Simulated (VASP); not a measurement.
Set up this calculation in VASP 6.6.1, as the native input.

```yaml
Task: single point
Functional: PBE
Potentials_or_basis: VASP PAW PBE potentials, release 64 (Rb_sv, Ge_d)
Cutoff: 500 eV
k_mesh: 5 × 5 × 3
Occupations: gaussian, width 0.2 eV
Spin: no spin polarisation
Dipole_correction: no
Further_INCAR_settings: ALGO = Normal; EDIFF = 1e-06; NBANDS = 23
```

The structure of Rb2Ge lies in POSCAR:

```
Rb2Ge
1.0
    5.9990887138      0.0000000000      0.0000000000
   -2.9995443569      5.1953632257      0.0000000000
    0.0000000000      0.0000000000      6.9698234744
Rb Ge
2 1
Direct
    0.6666666667      0.3333333333     -0.0260738300
    0.3333333333      0.6666666667      0.4756922687
    0.3333333333      0.6666666667      0.9776106213
```

The cell was generated, and may not be a known phase.

The input as run:

INCAR

```
SYSTEM = Rb2Ge
ALGO = Normal ; EDIFF = 1E-6
ENCUT = 500 ; GGA = PE
GGA_COMPAT = .False. ; ISIF = 2
ISMEAR = 0 ; LASPH = .True.
LCHARG = .False. ; LREAL = .False.
LWAVE = .False. ; NBANDS = 23
NELM = 120 ; PREC = Accurate
SIGMA = 0.2
```

KPOINTS

```
k-points
0
Gamma
  5 5 3
  0 0 0
```

Potentials or basis: VASP PAW PBE potentials, release 64 (Rb_sv, Ge_d).

The run is started by

```bash
$ cat potpaw_PBE.64/Rb_sv/POTCAR potpaw_PBE.64/Ge_d/POTCAR > POTCAR
$ mpirun -np 1 vasp_std > vasp.out
```

It gave:

```
Pressure               : 0.0 GPa
Largest force          : 0.023 eV/Å
Band gap on the k mesh : zero (bands 16 and 17 overlap by 0.14 eV)
```

It took 72 s on 1 thread of Intel(R) Xeon(R) Processor (Emerald Rapids), with other jobs on the host, peak memory 0.34 GiB.
